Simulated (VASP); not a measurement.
# NbTe (P-6m2) in VASP: single point with LDA

Aim: the single point of NbTe with LDA.

All numbers are computed with VASP 6.6.1; they aren't measurements. Logs are shortened: lines on timing, memory, paths and dates and some standing lists are left out, and cuts for length are marked.

### Step 1. The cell of the first run

Symmetry: P-6m2, No. 187, hexagonal system. Conventional cell: a = 3.703 Å, b = 3.703 Å, c = 3.694 Å, α = 90.00°, β = 90.00°, γ = 120.00°. Nb (site symmetry -6m2) has 6 Te at 2.83 Å and 8 Nb at 3.69 to 3.70 Å within 3.8 Å. Within 3.8 Å of Te (site symmetry -6m2) lie 6 Nb at 2.83 Å and 8 Te at 3.69 to 3.70 Å.

### Step 2. Single point, LDA

The input, INCAR:

```
PREC     = Accurate       # precision mode
ENCUT    = 500            # plane-wave cutoff, eV
EDIFF    = 1E-6           # SCF threshold, eV
ISMEAR   = 1              # smearing method
SIGMA    = 0.1            # smearing width, eV
LREAL    = False          # projectors in reciprocal space
LASPH    = True           # aspherical terms in the spheres
NELM     = 120            # most SCF steps
ALGO     = Normal         # electronic algorithm
ISIF     = 2              # what is computed and relaxed
LWAVE    = False          # write WAVECAR
LCHARG   = True           # write CHGCAR
LELF     = True           # ELF
LVHAR    = True         
NBANDS   = 16             # bands
GGA_COMPAT= False
```

The input, KPOINTS:

```
Automatic mesh
0
Gamma
  7 7 6
```

The input, POSCAR:

```
NbTe
1.0
    3.7029740000      0.0000000000      0.0000000000
   -1.8514870000      3.2068700000      0.0000000000
    0.0000000000      0.0000000000      3.6942110000
Nb Te
1 1
Direct
    0.0000000000      0.0000000000      0.5000000000
    0.6666670000      0.3333330000      0.0000000000
```

Potentials or basis: VASP PAW LDA potentials, release 64 (Nb_sv, Te).

On the command line:

```bash
> cat potpaw_LDA.64/Nb_sv/POTCAR potpaw_LDA.64/Te/POTCAR > POTCAR
> mpirun -np 1 vasp_std > vasp.out
```

OUTCAR:

```text
PREC = Accurate
   ENCUT = 500
   EDIFF = 1E-6
   ISMEAR = 1
   LREAL = False
   LASPH = True
   NELM = 120
   ISIF = 2

 ion  position               nearest neighbor table
   1  0.000  0.000  0.500-   2 2.83   2 2.83   2 2.83   2 2.83   2 2.83   2 2.83
   2  0.667  0.333  0.000-   1 2.83   1 2.83   1 2.83   1 2.83   1 2.83   1 2.83

  LATTYP: Found a hexagonal cell.
 ALAT       =     3.7029740000
 C/A-ratio  =     0.9976335238

  Lattice vectors:

 A1 = (   3.7029740000,   0.0000000000,   0.0000000000)
 A2 = (  -1.8514870000,   3.2068700000,   0.0000000000)
 A3 = (   0.0000000000,   0.0000000000,   3.6942110000)

Analysis of symmetry for initial positions (statically):
=====================================================================
 Subroutine PRICEL returns:
 Original cell was already a primitive cell.

 Routine SETGRP: Setting up the symmetry group for a
 hexagonal supercell.

 Subroutine GETGRP returns: Found 12 space group operations
 (whereof 12 operations were pure point group operations)
 out of a pool of 24 trial point group operations.

The static configuration has the point symmetry D_3h.

Analysis of symmetry for dynamics (positions and initial velocities):
=====================================================================
 Subroutine PRICEL returns:
 Original cell was already a primitive cell.

 Routine SETGRP: Setting up the symmetry group for a
 hexagonal supercell.

 Subroutine GETGRP returns: Found 12 space group operations
 (whereof 12 operations were pure point group operations)
 out of a pool of 24 trial point group operations.

The dynamic configuration has the point symmetry D_3h.

 Subroutine INISYM returns: Found 12 space group operations
 (whereof 12 operations are pure point group operations),
 and found     1 'primitive' translations

----------------------------------------------------------------------------------------

                                     Primitive cell

  volume of cell :      43.8686

  direct lattice vectors                    reciprocal lattice vectors
     3.702974000  0.000000000  0.000000000     0.270053206  0.155915269  0.000000000
    -1.851487000  3.206870000  0.000000000     0.000000000  0.311830539  0.000000000
     0.000000000  0.000000000  3.694211000     0.000000000  0.000000000  0.270693796

  length of vectors
     3.702974000  3.702974387  3.694211000     0.311830571  0.311830539  0.270693796

  position of ions in fractional coordinates (direct lattice)
     0.000000000  0.000000000  0.500000000
     0.666667000  0.333333000  0.000000000

  ion indices of the primitive-cell ions
   primitive index   ion index
                 1           1
                 2           2

----------------------------------------------------------------------------------------

 KPOINTS: Automatic mesh

Automatic generation of k-mesh.
 Grid dimensions read from file:
 generate k-points for:    7    7    6

 Generating k-lattice:

  Cartesian coordinates                     Fractional coordinates (reciprocal lattice)
     0.038579029  0.022273610  0.000000000     0.142857143  0.000000000  0.000000000
     0.000000000  0.044547220  0.000000000     0.000000000  0.142857143  0.000000000
     0.000000000  0.000000000  0.045115633     0.000000000  0.000000000  0.166666667

  Length of vectors
     0.044547224  0.044547220  0.045115633

  Shift w.r.t. Gamma in fractional coordinates (k-lattice)
     0.000000000  0.000000000  0.000000000

 Subroutine IBZKPT returns following result:
 ===========================================

 Found     32 irreducible k-points:

 Following reciprocal coordinates:
            Coordinates               Weight
  0.000000  0.000000  0.000000      1.000000
  0.142857  0.000000  0.000000      6.000000
  0.285714  0.000000  0.000000      6.000000
  0.428571  0.000000  0.000000      6.000000
  0.142857  0.142857  0.000000      6.000000
  0.285714  0.142857  0.000000     12.000000
[... 16 lines left out ...]
  0.428571  0.142857  0.333333     12.000000
  0.285714  0.285714  0.333333     12.000000
 [... further k-points ...]
   k-points           NKPTS =     32   k-points in BZ     NKDIM =     32   number of bands    NBANDS=     16
   number of dos      NEDOS =    301   number of ions     NIONS =      2
   total plane-waves  NPLWV =  21952
   dimension x,y,z NGX =    28 NGY =   28 NGZ =   28
   dimension x,y,z NGXF=    56 NGYF=   56 NGZF=   56
   ions per type =               1   1
   NGX,Y,Z   is equivalent  to a cutoff of  12.57, 12.57, 12.60 a.u.
   NGXF,Y,Z  is equivalent  to a cutoff of  25.14, 25.14, 25.20 a.u.
 SYSTEM =  unknown system
   PREC   = accura    normal or accurate (medium, high low for compatibility)
   ISTART =      0    job   : 0-new  1-cont  2-samecut
   ICHARG =      2    charge: 1-file 2-atom 10-const
   ISPIN  =      1    spin polarized calculation?
   LNONCOLLINEAR =      F non collinear calculations
   LSORBIT =      F    spin-orbit coupling
   LASPH  =      T    aspherical Exc in radial PAW
   ENCUT  =  500.0 eV  36.75 Ry    6.06 a.u.   6.75  6.75  6.74*2*pi/ulx,y,z
   NELM   =    120;   NELMIN=  2; NELMDL= -5     # of ELM steps
   EDIFF  = 0.1E-05   stopping-criterion for ELM
   LREAL  =      F    real-space projection
   EDIFFG = 0.1E-04   stopping-criterion for IOM
   NSW    =      0    number of steps for IOM
   IBRION =     -1    ionic relax: 0-MD 1-quasi-New 2-CG
   NFREE  =      0    steps in history (QN), initial steepest desc. (CG)
   ISIF   =      2    stress and relaxation
   ISYM   =      2    0-nonsym 1-usesym 2-fastsym
   POTIM  = 0.5000    time-step for ionic-motion
   TEBEG  =    0.0;   TEEND  =   0.0 temperature during run
   PSTRESS=    0.0 pullay stress
   NELECT =      19.0000    total number of electrons
   NUPDOWN=      -1.0000    fix difference up-down
   EMIN   =  10.00;   EMAX   =-10.00  energy-range for DOS
   EFERMI =   0.00;   METHOD = LEGACY
   ISMEAR =     1;   SIGMA  =   0.10  broadening in eV -4-tet -1-fermi 0-gaus
   EFERMI_NEDOS =   21; number of points for ismear=-14 and -15
   IALGO  =     38    algorithm
   IMIX   =      4    mixing-type and parameters
     AMIX     =   0.40;   BMIX     =  1.00
     AMIX_MAG =   1.60;   BMIX_MAG =  1.00
  volume/ion in A,a.u.               =      21.93       148.02
  Fermi-wavevector in a.u.,A,eV,Ry     =   1.238630  2.340671 20.874103  1.534203
  Thomas-Fermi vector in A             =   2.373147
   LORBIT       =      0    0 simple, 1 ext, 2 COOP (PROOUT), +10 PAW based schemes
   GGA     = CA    functional components
   LHFCALC =     F    Hartree Fock is set to
   AEXX    =    0.0000 exact exchange contribution
   IVDW    =     0    specifies the selected vdW correction
   LEPSILON=     F    determine dielectric tensor
   LRPA    =     F    only Hartree local field effects (RPA)
 non-spin polarized calculation
 Methfessel and Paxton  Order N= 1 SIGMA  =   0.10
  energy-cutoff  :      500.00
  volume of cell :       43.87
 maximum number of plane-waves:      1141
 NGX is ok and might be reduce to    28

 number of electron      18.9999998 magnetization

 Free energy of the ion-electron system (eV)
  ---------------------------------------------------
  ext. energy  EPLUGINS =         0.00000000
  ---------------------------------------------------
  free energy    TOTEN  =       -15.44965468 eV

  energy without entropy =      -15.45014994  energy(sigma->0) =      -15.44981976

 E-fermi :  10.8163     XC(G=0): -11.4504

 val. band max:       10.8052570302   @ k =   0.2857   0.0000   0.0000
 cond. band min:      10.8438009388   @ k =   0.2857   0.0000   0.3333
 fundamental gap:      0.0385439086
 Fermi energy:        10.8163133444

 k-point     1 :       0.0000    0.0000    0.0000
  band No.  band energies     occupation
      1     -44.3933      2.00000
      2     -20.7518      2.00000
      3     -20.5530      2.00000
      4     -20.5530      2.00000
      5      -3.3734      2.00000
      6       7.7314      2.00000
[... 8 lines left out ...]
     15      16.7927      0.00000
     16      17.8918      0.00000

 k-point     2 :       0.1429    0.0000    0.0000
  band No.  band energies     occupation
      1     -44.3915      2.00000
      2     -20.7475      2.00000
      3     -20.5789      2.00000
      4     -20.5591      2.00000
      5      -3.1306      2.00000
      6       6.7623      2.00000
[... 8 lines left out ...]
     15      16.7231      0.00000
     16      18.8518      0.00000

 k-point     3 :       0.2857    0.0000    0.0000
  band No.  band energies     occupation
      1     -44.3877      2.00000
      2     -20.7378      2.00000
      3     -20.6364      2.00000
      4     -20.5728      2.00000
      5      -2.4964      2.00000
      6       5.1546      2.00000
[... 8 lines left out ...]
     15      17.9376      0.00000
     16      19.3232      0.00000

 k-point     4 :       0.4286    0.0000    0.0000
  band No.  band energies     occupation
      1     -44.3846      2.00000
      2     -20.7301      2.00000
      3     -20.6820      2.00000
      4     -20.5837      2.00000
      5      -1.8375      2.00000
      6       3.9072      2.00000
[... 8 lines left out ...]
     15      16.8453      0.00000
     16      19.5576      0.00000
[... 324 lines left out ...]
 k-point    22 :       0.2857    0.1429    0.3333
  band No.  band energies     occupation
      1     -44.3814      2.00000
      2     -20.8085      2.00000
      3     -20.6466      2.00000
      4     -20.5807      2.00000
      5      -1.6170      2.00000
      6       4.9666      2.00000
[... 8 lines left out ...]
     15      17.4213      0.00000
     16      17.7949      0.00000

 k-point    23 :       0.4286    0.1429    0.3333
  band No.  band energies     occupation
      1     -44.3799      2.00000
      2     -20.8026      2.00000
      3     -20.6647      2.00000
      4     -20.5888      2.00000
      5      -1.4045      2.00000
      6       4.5526      2.00000
[... 8 lines left out ...]
     15      16.6971      0.00000
     16      17.9475      0.00000

 k-point    24 :       0.2857    0.2857    0.3333
  band No.  band energies     occupation
      1     -44.3795      2.00000
      2     -20.8012      2.00000
      3     -20.6490      2.00000
      4     -20.6111      2.00000
      5      -1.3541      2.00000
      6       4.8557      2.00000
[... 8 lines left out ...]
     15      16.2703      0.00000
     16      18.9172      0.00000

 [... further k-points ...]

------------------------ aborting loop because EDIFF is reached ----------------------------------------

  FORCE on cell =-STRESS in cart. coord.  units (eV):
  Direction    XX          YY          ZZ          XY          YZ          ZX
  --------------------------------------------------------------------------------------
  -------------------------------------------------------------------------------------
  Total       -1.9817305     -1.9817310     -2.2308066      0.0000000     -0.0000000     -0.0000000
  in kB      -72.3771468    -72.3771669    -81.4739536      0.0000000     -0.0000000     -0.0000000
  external PRESSURE =     -75.4094224 kB  Pullay stress =       0.0000000 kB

 VOLUME and BASIS-vectors are now :
 -----------------------------------------------------------------------------
  energy-cutoff  :      500.00
  volume of cell :       43.87
      direct lattice vectors                 reciprocal lattice vectors
     3.702974000  0.000000000  0.000000000     0.270053206  0.155915269  0.000000000
    -1.851487000  3.206870000  0.000000000     0.000000000  0.311830539  0.000000000
     0.000000000  0.000000000  3.694211000     0.000000000  0.000000000  0.270693796

 POSITION                                       TOTAL-FORCE (eV/Angst)
 -----------------------------------------------------------------------------------
      0.00000      0.00000      1.84711         0.000000     -0.000000      0.000000
      1.85149      1.06896      0.00000        -0.000000      0.000000      0.000000
 -----------------------------------------------------------------------------------
    total drift:                               -0.000425      0.000239      0.000000

  FREE ENERGIE OF THE ION-ELECTRON SYSTEM (eV)
  ---------------------------------------------------
  free  energy   TOTEN  =       -15.4496546786 eV

  energy  without entropy=      -15.4501499362  energy(sigma->0) =      -15.44981976
```

Run time: 16 s. Hardware: 1 thread of Intel Xeon 8481C, shared host; peak memory 0.15 GiB.

What came out:

```yaml
Free_energy: -15.4497 eV
Pressure: -7.5 GPa
Band_gap_on_the_k_mesh: zero (an odd number of electrons rules out a gap without spin polarisation)
```

Caveat: the cell stands under tension; spin-orbit coupling is left out, which moves the levels of the heavy elements; an odd number of electrons without spin polarisation forces a metal; a magnetic or distorted state may lie lower.

The gap in the log of VASP goes by the Fermi energy; the results here count the filled bands.